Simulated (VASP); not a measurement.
Ni:

```
Ni
1.0
     2.32927    0.00000    0.00000
     0.00000    2.32927    0.00000
     0.00000    0.00000    2.32927
Ni
1
Direct
  0.00000 0.00000 0.00000
```

This isn't the form of Ni at room conditions, which is fcc.

Base run:

```yaml
Program: VASP 6.6.1
Functional: r2SCAN
Potentials_or_basis: VASP PAW PBE potentials, release 64 (Ni)
Cutoff: 520 eV
k_mesh: 16 × 16 × 16
Occupations: fermi-dirac, width 0.05 eV
Spin: collinear spin, ferromagnetic start
Starting_moments: "[1.5] μB"
```

Its results: pressure -4.4 GPa; net moment 0.85 μB per cell; site moments Ni +0.86 μB.

Question: After a change of settings the same cell gave: pressure -7.7 GPa; net moment 0.56 μB per cell; site moments Ni +0.56 μB. Which change was it?
A. functional from r2SCAN to PBEsol
B. functional from r2SCAN to LDA; potentials or basis from VASP PAW PBE potentials, release 64 (Ni) to VASP PAW LDA potentials, release 64 (Ni)
C. functional from r2SCAN to PBE; further incar settings from ALGO = Normal; EDIFF = 1e-08; NBANDS = 15 to ALGO = Normal; EDIFF = 1e-06; NBANDS = 15

Answer: A.

Caveats: the cell stands under tension; the PAW data sets were made with another functional, which shifts forces and pressure a little.

Time and hardware: 4 timed runs behind this took 60 s to 6.2 min of wall time each, on one MPI rank of Intel Xeon 8259CL. Among them: PBE single point, 60 s. Launch command: `mpirun -np 1 vasp_std > vasp.out`. The hosts were shared with other jobs, which can slow a run.
